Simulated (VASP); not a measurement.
A run of VASP 6.6.1 is set up as follows.

File INCAR:

```
SYSTEM = NaGaO3
  ALGO = Normal
  EDIFF = 1E-6
  ENCUT = 600
  GGA = PE
  GGA_COMPAT = .False.
  ISIF = 2
  ISMEAR = 0
  LASPH = .True.
  LCHARG = .False.
  LREAL = .False.
  LWAVE = .False.
  NBANDS = 49
  NELM = 120
  PREC = Accurate
  SIGMA = 0.1861
```

File KPOINTS:

```
k-points
0
Gamma
  4 4 4
  0 0 0
```

POSCAR

```
NaGaO3
1.0
    2.5509510000      4.4183750000      0.0000000000
   -2.5509510000      4.4183750000      0.0000000000
    0.0000000000     -2.9455800000      5.1112080000
Na Ga O
2 2 6
Direct
    0.6391000000      0.6391000000      0.9173000000
    0.3609000000      0.3609000000      0.0827000000
    0.8390400000      0.8390400000      0.5171200000
    0.1609600000      0.1609600000      0.4828800000
    0.8099000000      0.0413000000      0.2914000000
    0.4402000000      0.8099000000      0.2914000000
    0.0413000000      0.4402000000      0.2914000000
    0.1901000000      0.9587000000      0.7086000000
    0.5598000000      0.1901000000      0.7086000000
    0.9587000000      0.5598000000      0.7086000000
```

Potentials or basis: VASP PAW PBE potentials, release 64 (Na_pv, Ga_d, O).

The run is started by

```sh
$ cat potpaw_PBE.64/Na_pv/POTCAR potpaw_PBE.64/Ga_d/POTCAR potpaw_PBE.64/O/POTCAR > POTCAR
$ mpirun -np 1 vasp_std > vasp.out
```

(1) Estimate the pressure.

(2) Estimate the band gap on the k mesh.

(3) Estimate the largest force.

## Answers

(1) 12.2 GPa.

(2) zero (bands 38 and 39 overlap by 0.06 eV).

(3) 0.874 eV/Å.

Caveat: the k points lie up to 0.37 Å⁻¹ apart.

Run time: the PBE single point behind this (10 atoms in its input) needed 2 min on one MPI rank of Intel Xeon 8481C. The host was shared, so the time is rough.
